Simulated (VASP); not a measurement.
A run of VASP 6.6.1 is set up as follows.

File INCAR:

```
SYSTEM = BiTe
PREC = Accurate ; ENCUT = 520
EDIFF = 1E-6 ; ISMEAR = 0
SIGMA = 0.15 ; LREAL = .False.
LASPH = .True. ; NELM = 80
ALGO = Normal ; ISIF = 2
LWAVE = .False. ; LCHARG = .False.
GGA = PE ; NBANDS = 18
```

Contents of KPOINTS:

```
regular mesh
0
Gamma
  12 12 12
  0 0 0
```

The input POSCAR:

```
BiTe
1.0
    2.4227077728      1.3987509848      3.5163294718
   -2.4227077728      1.3987509848      3.5163294718
    0.0000000000     -2.7975019696      3.5163294718
Bi Te
1 1
Direct
    0.5000000000      0.5000000000      0.5000000000
    0.0000000000      0.0000000000      0.0000000000
```

Potentials or basis: VASP PAW PBE potentials, release 64 (Bi_d, Te).

The run is started by

```sh
$ cat potpaw_PBE.64/Bi_d/POTCAR potpaw_PBE.64/Te/POTCAR > POTCAR
$ mpirun -np 1 vasp_std > vasp.out
```

**Question.** Predict the band gap on the k mesh.

**Answer.** Zero (an odd number of electrons rules out a gap without spin polarisation).

**Question.** Estimate the pressure.

**Answer.** -2.1 GPa.

Stress tensor (GPa, compression positive):
```
-2.16  0.00  0.00
 0.00 -2.16  0.00
 0.00  0.00 -1.93
```

Caveat: the cell differs from its parent crystal (strain +0.0600 x Voigt [0, 0, 1, 0, 0, 0]); spin-orbit coupling is left out, which moves the levels of the heavy elements; an odd number of electrons without spin polarisation forces a metal; a magnetic or distorted state may lie lower.

Cost: the PBE single point behind this (2 atoms in its input) took 91 s of wall time on one MPI rank of Intel Xeon 6975P-C (Granite Rapids). The host was shared with other jobs, which can slow a run.
